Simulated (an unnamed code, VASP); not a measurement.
# B2P: VASP beside the unnamed code

INCAR

```
  PREC = Accurate
  ENCUT = 600
  EDIFF = 1E-7
  ISMEAR = 0
  SIGMA = 0.1
  LREAL = F
  LASPH = T
  NELM = 100
  ALGO = Normal
  ISIF = 3
  LWAVE = F
  LCHARG = F
  GGA = PE
  IBRION = 2
  NSW = 90
  EDIFFG = -0.04
```

KPOINTS

```
regular mesh
0
Gamma
  6 6 4
```

File POSCAR:

```
B2P
1.0
    3.0797789100      0.0000000000      0.0000000000
    0.2280548500      3.6923437900      0.0000000000
    0.8827005200      1.4928782900      4.2670227800
B P
4 2
Direct
    0.2805090000      0.2817679900      0.8184990300
    0.7935289700      0.5222669800      0.6717619900
    0.2064710300      0.4777330200      0.3282380100
    0.7194910000      0.7182320100      0.1815009700
    0.8716260200      0.9803190200      0.7543720000
    0.1283739800      0.0196809800      0.2456280000
```

Input for the unnamed code:

```yaml
crystal:
  lattice:
    - [3.07977891, 0.0, 0.0]
    - [0.22805485, 3.69234379, 0.0]
    - [0.88270052, 1.49287829, 4.26702278]
  atoms:
    - { symbol: B, position: [0.280509, 0.28176799, 0.81849903] }
    - { symbol: B, position: [0.79352897, 0.52226698, 0.67176199] }
    - { symbol: B, position: [0.20647103, 0.47773302, 0.32823801] }
    - { symbol: B, position: [0.719491, 0.71823201, 0.18150097] }
    - { symbol: P, position: [0.87162602, 0.98031902, 0.754372] }
    - { symbol: P, position: [0.12837398, 0.01968098, 0.245628] }
basis:
  ecutwfc: 420
kpoints:
  mp_grid: { grid: [6, 6, 4] }
hamiltonian:
  xc: pbe
scf:
  occupations: { method: gaussian, width: 0.1 }
  lower_state_search: "off"
output:
  forces: true
  stress: true
  eigenvalues: true
relax:
  adjacent_minimum: "off"
  f_tol: 0.04
  max_steps: 70
  cell: { stress_tol: 0.4 }
```

Alike in both runs: task relaxation of cell and atoms; functional PBE; k mesh 6 × 6 × 4; occupations gaussian, width 0.1 eV; no spin polarisation.

|  | VASP | unnamed code |
| --- | --- | --- |
| version | VASP 6.6.1 | unnamed code |
| potentials or method | VASP PAW PBE potentials, release 64 (B, P), cutoff 600 eV | scalar-relativistic, plane waves, PAW |
| valence electrons in the cell | 22 | 22 |

```csv
,VASP,unnamed code,unnamed code less VASP
"gap on the k mesh at the Fermi level, each at its own relaxed structure (eV)",none,none,-
relaxed volume (Å³/atom),10.04,10.06,+0.022
relaxed length of the cell vector where the two differ most in proportion (Å),5.806,5.811,+0.0051
```

A gap of «none» marks a metal or a gap that the smearing closes.

The k mesh is coarse, so the values compare programs but aren't converged. Noted on VASP's run: the volume moved by over 15 %.

Time and hardware:

|  | VASP | unnamed code |
| --- | --- | --- |
| wall time | not given | 64 s |
| run on | 1 core | 1 thread |
| processor | Intel Xeon 8259CL | Arm Neoverse V1 |
| launch command | `mpirun -np 1 vasp_std > vasp.out` | `dft run input.yaml --threads 1 --pin off --max-ram 2560MiB --backend cpu --events-out ev --progress --plain --runs-dir out` |

Each time is that of a single run on a shared host, so it is rough. The unnamed code's time covers its whole relaxation, of 14 steps. The unnamed code was a development build. These times show the scale of the cost.
